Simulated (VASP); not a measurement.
# ZnO (Cmc2_1) in VASP: notebook

Aim: see how the results for ZnO move with the level of theory and the settings. Levels: PBE, r2SCAN. Tasks: single point.

Everything below comes from runs of VASP 6.6.1. Logs are shortened: lines on timing, memory, paths and dates and some standing lists are left out, and cuts for length are marked.

## 1. The cell of the first run

It takes space group Cmc2_1 (No. 36, orthorhombic). The conventional cell has a = 3.406 Å, b = 5.604 Å, c = 5.211 Å, α = 90.00°, β = 90.00°, γ = 90.00°. Within 2.7 Å of Zn (site symmetry m) lie 4 O at 2.00 to 2.01 Å. Within 2.7 Å of O (site symmetry m) lie 4 Zn at 2.00 to 2.01 Å.

## 2. Single point, PBE (uniaxial x strain +5.3%)

Input file INCAR:

```
PREC = Accurate
ENCUT = 600
EDIFF = 1E-6
ISMEAR = -1
SIGMA = 0.02
LREAL = False
LASPH = True
NELM = 120
ALGO = Normal
ISIF = 2
LWAVE = False
LCHARG = False
GGA = PE
NBANDS = 26
GGA_COMPAT = False
```

Input file KPOINTS:

```
regular mesh
0
Gamma
  12 12 6
```

Input file POSCAR:

```
ZnO
1.0
    3.4064903979      0.0000000001      0.0000000000
   -1.7032451990      2.8018873799      0.0000000000
    0.0000000000      0.0000000000      5.2109518246
Zn O
2 2
Direct
    0.3307996556      0.6615993111     -0.0053599358
    0.6692003444      0.3384006889      0.4946400642
    0.3277201848      0.6554403695      0.3803599358
    0.6722798152      0.3445596305      0.8803599358
```

Potentials or basis: VASP PAW PBE potentials, release 64 (Zn, O).

Started as:

```sh
cat potpaw_PBE.64/Zn/POTCAR potpaw_PBE.64/O/POTCAR > POTCAR
mpirun -np 1 vasp_std > vasp.out
```

OUTCAR:

```text
PREC = Accurate
   ENCUT = 600
   EDIFF = 1E-6
   ISMEAR = -1
   LREAL = False
   LASPH = True
   NELM = 120
   ISIF = 2
   GGA = PE

 ion  position               nearest neighbor table
   1  0.331  0.662  0.995-   4 2.00   3 2.01   4 2.01   4 2.01
   2  0.669  0.338  0.495-   3 2.00   4 2.01   3 2.01   3 2.01
   3  0.328  0.655  0.380-   2 2.00   1 2.01   2 2.01   2 2.01
   4  0.672  0.345  0.880-   1 2.00   2 2.01   1 2.01   1 2.01

  Warning from LATTYP: Monoclinic adjustment (A1->A3, A2->A1, A3->A2)!
  LATTYP: Found a base centered orthorhombic cell.
 ALAT       =     3.4064903979
 B/A-ratio  =     1.6450287849
 C/A-ratio  =     1.5297127589

  Lattice vectors:

 A1 = (   1.7032451990,  -2.8018873799,   0.0000000000)
 A2 = (   1.7032451989,   2.8018873800,   0.0000000000)
 A3 = (   0.0000000000,   0.0000000000,   5.2109518246)

Analysis of symmetry for initial positions (statically):
=====================================================================
 Subroutine PRICEL returns:
 Original cell was already a primitive cell.

 Routine SETGRP: Setting up the symmetry group for a
 base centered orthorhombic supercell.

 Subroutine GETGRP returns: Found  4 space group operations
 (whereof  2 operations were pure point group operations)
 out of a pool of  8 trial point group operations.

The static configuration has the point symmetry C_1h.
 The point group associated with its full space group is C_2v.

Analysis of symmetry for dynamics (positions and initial velocities):
=====================================================================
 Subroutine PRICEL returns:
 Original cell was already a primitive cell.

 Routine SETGRP: Setting up the symmetry group for a
 base centered orthorhombic supercell.

 Subroutine GETGRP returns: Found  4 space group operations
 (whereof  2 operations were pure point group operations)
 out of a pool of  8 trial point group operations.

The dynamic configuration has the point symmetry C_1h.
 The point group associated with its full space group is C_2v.

 Subroutine INISYM returns: Found  4 space group operations
 (whereof  2 operations are pure point group operations),
 and found     1 'primitive' translations

----------------------------------------------------------------------------------------

[... 86 lines left out ...]
 SYSTEM =  unknown system
   PREC   = accura    normal or accurate (medium, high low for compatibility)
   ISTART =      0    job   : 0-new  1-cont  2-samecut
   ICHARG =      2    charge: 1-file 2-atom 10-const
   ISPIN  =      1    spin polarized calculation?
   LNONCOLLINEAR =      F non collinear calculations
   LSORBIT =      F    spin-orbit coupling
   LASPH  =      T    aspherical Exc in radial PAW
   ENCUT  =  600.0 eV  44.10 Ry    6.64 a.u.   6.80  6.55 10.41*2*pi/ulx,y,z
   NELM   =    120;   NELMIN=  2; NELMDL= -5     # of ELM steps
   EDIFF  = 0.1E-05   stopping-criterion for ELM
   LREAL  =      F    real-space projection
   EDIFFG = 0.1E-04   stopping-criterion for IOM
   NSW    =      0    number of steps for IOM
   IBRION =     -1    ionic relax: 0-MD 1-quasi-New 2-CG
   NFREE  =      0    steps in history (QN), initial steepest desc. (CG)
   ISIF   =      2    stress and relaxation
   ISYM   =      2    0-nonsym 1-usesym 2-fastsym
   POTIM  = 0.5000    time-step for ionic-motion
   TEBEG  =    0.0;   TEEND  =   0.0 temperature during run
   PSTRESS=    0.0 pullay stress
   NELECT =      36.0000    total number of electrons
   NUPDOWN=      -1.0000    fix difference up-down
   EMIN   =  10.00;   EMAX   =-10.00  energy-range for DOS
   EFERMI =   0.00;   METHOD = LEGACY
   ISMEAR =    -1;   SIGMA  =   0.02  broadening in eV -4-tet -1-fermi 0-gaus
   EFERMI_NEDOS =   21; number of points for ismear=-14 and -15
   IALGO  =     38    algorithm
   IMIX   =      4    mixing-type and parameters
     AMIX     =   0.40;   BMIX     =  1.00
     AMIX_MAG =   1.60;   BMIX_MAG =  1.00
  volume/ion in A,a.u.               =      12.43        83.91
  Fermi-wavevector in a.u.,A,eV,Ry     =   1.469887  2.777684 29.396320  2.160569
  Thomas-Fermi vector in A             =   2.585210
   LORBIT       =      0    0 simple, 1 ext, 2 COOP (PROOUT), +10 PAW based schemes
   GGA     = PE    functional components
   LHFCALC =     F    Hartree Fock is set to
   AEXX    =    0.0000 exact exchange contribution
   IVDW    =     0    specifies the selected vdW correction
   LEPSILON=     F    determine dielectric tensor
   LRPA    =     F    only Hartree local field effects (RPA)
 non-spin polarized calculation
  energy-cutoff  :      600.00
  volume of cell :       49.74
 maximum number of plane-waves:      1681
   NGX = 13   NGY = 13   NGZ = 21

 number of electron      35.9999973 magnetization

 Free energy of the ion-electron system (eV)
  ---------------------------------------------------
  ext. energy  EPLUGINS =         0.00000000
  ---------------------------------------------------
  free energy    TOTEN  =       -17.84110601 eV

  energy without entropy =      -17.84110601  energy(sigma->0) =      -17.84110601

 E-fermi :   1.1853     XC(G=0): -10.6812

 val. band max:        0.8468972110   @ k =   0.0000   0.0000   0.0000
 cond. band min:       1.5314752350   @ k =   0.0000   0.0000   0.0000
 fundamental gap:      0.6845780240
 Fermi energy:         1.1852894390

 k-point     1 :       0.0000    0.0000    0.0000
  band No.  band energies     occupation
      1     -16.9231      2.00000
      2     -16.2333      2.00000
      3      -4.7302      2.00000
      4      -4.6375      2.00000
      5      -4.5754      2.00000
      6      -4.5618      2.00000
[... 685 lines left out ...]
     25      13.0039      0.00000
     26      14.0397      0.00000

 [... further k-points ...]
[... 5 lines left out ...]
  --------------------------------------------------------------------------------------
  -------------------------------------------------------------------------------------
  Total       -1.1849506      0.1381990      0.4171433     -0.0000000      0.0000000      0.0000000
  in kB      -38.1712106      4.4518513     13.4375760     -0.0000000      0.0000000      0.0000000
  external PRESSURE =      -6.7605944 kB  Pullay stress =       0.0000000 kB

 VOLUME and BASIS-vectors are now :
 -----------------------------------------------------------------------------
  energy-cutoff  :      600.00
  volume of cell :       49.74
      direct lattice vectors                 reciprocal lattice vectors
     3.406490398  0.000000000  0.000000000     0.293557264  0.178451141  0.000000000
    -1.703245199  2.801887380  0.000000000    -0.000000000  0.356902282  0.000000000
     0.000000000  0.000000000  5.210951825     0.000000000  0.000000000  0.191903520

 POSITION                                       TOTAL-FORCE (eV/Angst)
 -----------------------------------------------------------------------------------
      0.00000      1.85373      5.18302         0.000000     -0.016984     -0.012752
      1.70325      0.94816      2.57755        -0.000000      0.016984     -0.012752
      0.00000      1.83647      1.98204         0.000000     -0.021997      0.012752
      1.70325      0.96542      4.58751        -0.000000      0.021997      0.012752
 -----------------------------------------------------------------------------------
    total drift:                                0.000000      0.000000      0.001480

  FREE ENERGIE OF THE ION-ELECTRON SYSTEM (eV)
  ---------------------------------------------------
  free  energy   TOTEN  =       -17.8411060054 eV

  energy  without entropy=      -17.8411060054  energy(sigma->0) =      -17.84110601
```

stdout:

```text
POSCAR found type information on POSCAR ZnO
 POSCAR found :  2 types and       4 ions
 scaLAPACK will be used
 LDA part: xc-table for (Slater+PW92), standard interpolation
 POSCAR, INCAR and KPOINTS ok, starting setup
 FFT: planning ... GRIDC
 FFT: planning ... GRID_SOFT
 FFT: planning ... GRID
 WAVECAR not read
 entering main loop
```

Wall time 2.5 min (1 thread of Oxide Virtual Turin-like, shared host); peak memory 0.31 GiB.

What came out:

```yaml
Free_energy: -17.8411 eV
Pressure: -0.7 GPa
Largest_force: 0.025 eV/Å
Band_gap_on_the_k_mesh: 0.68 eV
```

Forces on the atoms (eV/Å):
```
Zn   0.000 -0.017 -0.013
Zn   0.000  0.017 -0.013
O    0.000 -0.022  0.013
O    0.000  0.022  0.013
```

Caveat: the cell differs from its parent crystal (uniaxial x strain +5.3%); the stress differs along the axes, from -4 to 1 GPa; semilocal functionals underestimate gaps, and a narrow one can read as zero.

## 3. Single point, r2SCAN (uniaxial x strain +5.3%)

POSCAR is that of step 2.

Input file INCAR.step1:

```
  PREC = Accurate
  ENCUT = 660
  ISMEAR = 0
  SIGMA = 0.01
  LREAL = False
  LASPH = True
  NELM = 120
  NBANDS = 26
  GGA = PE
  ALGO = Normal
  EDIFF = 1E-5
  LWAVE = True
  LCHARG = False
  GGA_COMPAT = False
```

Input file INCAR.step2:

```
  PREC = Accurate
  ENCUT = 660
  EDIFF = 1E-6
  ISMEAR = 0
  SIGMA = 0.01
  LREAL = False
  LASPH = True
  NELM = 120
  ALGO = Normal
  ISIF = 2
  LWAVE = False
  LCHARG = False
  METAGGA = R2SCAN
  LMIXTAU = True
  NBANDS = 26
  ISTART = 1
  GGA_COMPAT = False
```

Input file KPOINTS:

```
Automatic mesh
0
Gamma
  12 12 6
```

Potentials or basis: VASP PAW PBE potentials, release 64 (Zn, O).

Started as:

```sh
cat potpaw_PBE.64/Zn/POTCAR potpaw_PBE.64/O/POTCAR > POTCAR
cp INCAR.step1 INCAR
mpirun -np 1 vasp_std > vasp.out
cp INCAR.step2 INCAR
mpirun -np 1 vasp_std > vasp.out
```

OUTCAR:

```text
PREC = Accurate
   ENCUT = 660
   EDIFF = 1E-6
   ISMEAR = 0
   LREAL = False
   LASPH = True
   NELM = 120
   ISIF = 2
   METAGGA = R2SCAN
   ISTART = 1

 ion  position               nearest neighbor table
   1  0.331  0.662  0.995-   4 2.00   3 2.01   4 2.01   4 2.01
   2  0.669  0.338  0.495-   3 2.00   4 2.01   3 2.01   3 2.01
   3  0.328  0.655  0.380-   2 2.00   1 2.01   2 2.01   2 2.01
   4  0.672  0.345  0.880-   1 2.00   2 2.01   1 2.01   1 2.01

  Warning from LATTYP: Monoclinic adjustment (A1->A3, A2->A1, A3->A2)!
  LATTYP: Found a base centered orthorhombic cell.
 ALAT       =     3.4064903979
 B/A-ratio  =     1.6450287849
 C/A-ratio  =     1.5297127589

  Lattice vectors:

 A1 = (   1.7032451990,  -2.8018873799,   0.0000000000)
 A2 = (   1.7032451989,   2.8018873800,   0.0000000000)
 A3 = (   0.0000000000,   0.0000000000,   5.2109518246)

Analysis of symmetry for initial positions (statically):
=====================================================================
 Subroutine PRICEL returns:
 Original cell was already a primitive cell.

 Routine SETGRP: Setting up the symmetry group for a
 base centered orthorhombic supercell.

 Subroutine GETGRP returns: Found  4 space group operations
 (whereof  2 operations were pure point group operations)
 out of a pool of  8 trial point group operations.

The static configuration has the point symmetry C_1h.
 The point group associated with its full space group is C_2v.

Analysis of symmetry for dynamics (positions and initial velocities):
=====================================================================
 Subroutine PRICEL returns:
 Original cell was already a primitive cell.

 Routine SETGRP: Setting up the symmetry group for a
 base centered orthorhombic supercell.

 Subroutine GETGRP returns: Found  4 space group operations
 (whereof  2 operations were pure point group operations)
[... 119 lines left out ...]
   NUPDOWN=      -1.0000    fix difference up-down
   EMIN   =  10.00;   EMAX   =-10.00  energy-range for DOS
   EFERMI =   0.00;   METHOD = LEGACY
   ISMEAR =     0;   SIGMA  =   0.01  broadening in eV -4-tet -1-fermi 0-gaus
   EFERMI_NEDOS =   21; number of points for ismear=-14 and -15
   IALGO  =     38    algorithm
   IMIX   =      4    mixing-type and parameters
     AMIX     =   0.40;   BMIX     =  1.00
     AMIX_MAG =   1.60;   BMIX_MAG =  1.00
  volume/ion in A,a.u.               =      12.43        83.91
  Fermi-wavevector in a.u.,A,eV,Ry     =   1.469887  2.777684 29.396320  2.160569
  Thomas-Fermi vector in A             =   2.585210
   LORBIT       =      0    0 simple, 1 ext, 2 COOP (PROOUT), +10 PAW based schemes
   METAGGA = R2SCAN    functional components
   LHFCALC =     F    Hartree Fock is set to
   AEXX    =    0.0000 exact exchange contribution
   IVDW    =     0    specifies the selected vdW correction
   LEPSILON=     F    determine dielectric tensor
   LRPA    =     F    only Hartree local field effects (RPA)
 non-spin polarized calculation
 Gauss-broadening in eV      SIGMA  =   0.01
  energy-cutoff  :      660.00
  volume of cell :       49.74
 maximum number of plane-waves:      1938
 NGX is ok and might be reduce to    30
   NGX = 15   NGY = 13   NGZ = 21

 number of electron      36.0000001 magnetization

 Free energy of the ion-electron system (eV)
  ---------------------------------------------------
  ext. energy  EPLUGINS =         0.00000000
  ---------------------------------------------------
  free energy    TOTEN  =       -36.26092742 eV

  energy without entropy =      -36.26092742  energy(sigma->0) =      -36.26092742

 E-fermi :   0.6276     XC(G=0): -11.4086

 val. band max:        0.4823587529   @ k =   0.0000   0.0000   0.0000
 cond. band min:       1.6082721606   @ k =   0.0000   0.0000   0.0000
 fundamental gap:      1.1259134077
 Fermi energy:         0.6275932935

 k-point     1 :       0.0000    0.0000    0.0000
  band No.  band energies     occupation
      1     -18.2635      2.00000
      2     -17.6091      2.00000
      3      -5.2050      2.00000
      4      -5.1139      2.00000
      5      -5.0473      2.00000
      6      -5.0237      2.00000
[... 685 lines left out ...]
     25      13.3147      0.00000
     26      14.5321      0.00000

 [... further k-points ...]
[... 5 lines left out ...]
  --------------------------------------------------------------------------------------
  -------------------------------------------------------------------------------------
  Total       -3.0667248     -1.6555242     -1.4025755     -0.0000000      0.0000000      0.0000000
  in kB      -98.7894300    -53.3299547    -45.1816325     -0.0000000      0.0000000      0.0000000
  external PRESSURE =     -65.7670057 kB  Pullay stress =       0.0000000 kB

 VOLUME and BASIS-vectors are now :
 -----------------------------------------------------------------------------
  energy-cutoff  :      660.00
  volume of cell :       49.74
      direct lattice vectors                 reciprocal lattice vectors
     3.406490398  0.000000000  0.000000000     0.293557264  0.178451141  0.000000000
    -1.703245199  2.801887380  0.000000000    -0.000000000  0.356902282  0.000000000
     0.000000000  0.000000000  5.210951825     0.000000000  0.000000000  0.191903520

 POSITION                                       TOTAL-FORCE (eV/Angst)
 -----------------------------------------------------------------------------------
      0.00000      1.85373      5.18302         0.000000     -0.016593     -0.009095
      1.70325      0.94816      2.57755        -0.000000      0.016593     -0.009095
      0.00000      1.83647      1.98204         0.000000     -0.006059      0.009095
      1.70325      0.96542      4.58751        -0.000000      0.006059      0.009095
 -----------------------------------------------------------------------------------
    total drift:                                0.000000      0.000000     -0.019886

  FREE ENERGIE OF THE ION-ELECTRON SYSTEM (eV)
  ---------------------------------------------------
  free  energy   TOTEN  =       -36.2609274169 eV

  energy  without entropy=      -36.2609274169  energy(sigma->0) =      -36.26092742
```

Wall time 13 min (1 thread of Oxide Virtual Turin-like, shared host); peak memory 0.36 GiB.

Results:

```
Free energy            : -36.2609 eV
Pressure               : -6.6 GPa
Largest force          : 0.019 eV/Å
Band gap on the k mesh : 1.13 eV
```

Forces on the atoms (eV/Å):
```
Zn   0.000 -0.017 -0.009
Zn   0.000  0.017 -0.009
O    0.000 -0.006  0.009
O    0.000  0.006  0.009
```

Stress tensor (GPa, compression positive):
```
-9.88  0.00  0.00
 0.00 -5.33  0.00
 0.00  0.00 -4.52
```

Levels at points of the mesh, in eV from the valence-band top:
| k point | band 16 | band 17 | band 18 | band 19 | band 20 | band 21 |
| --- | --- | --- | --- | --- | --- | --- |
| (0.00, 0.00, 0.00) | -0.12 | -0.11 | 0.00 | 1.13 | 5.50 | 8.83 |
| (0.50, 0.00, 0.00) | -2.14 | -1.26 | -0.81 | 6.20 | 7.24 | 8.21 |
| (0.00, 0.50, 0.00) | -2.45 | -1.14 | -0.99 | 5.98 | 7.01 | 8.15 |
| (0.00, 0.00, 0.50) | -0.52 | -0.35 | -0.35 | 3.79 | 3.79 | 10.68 |
| (0.50, 0.00, 0.50) | -1.44 | -1.26 | -1.26 | 6.17 | 6.17 | 8.74 |
| (0.00, 0.50, 0.50) | -1.68 | -1.23 | -1.23 | 6.11 | 6.11 | 8.94 |

Caveat: the cell differs from its parent crystal (uniaxial x strain +5.3%); the stress differs along the axes, from -10 to -5 GPa; the PAW data sets were made with another functional, which shifts forces and pressure a little.
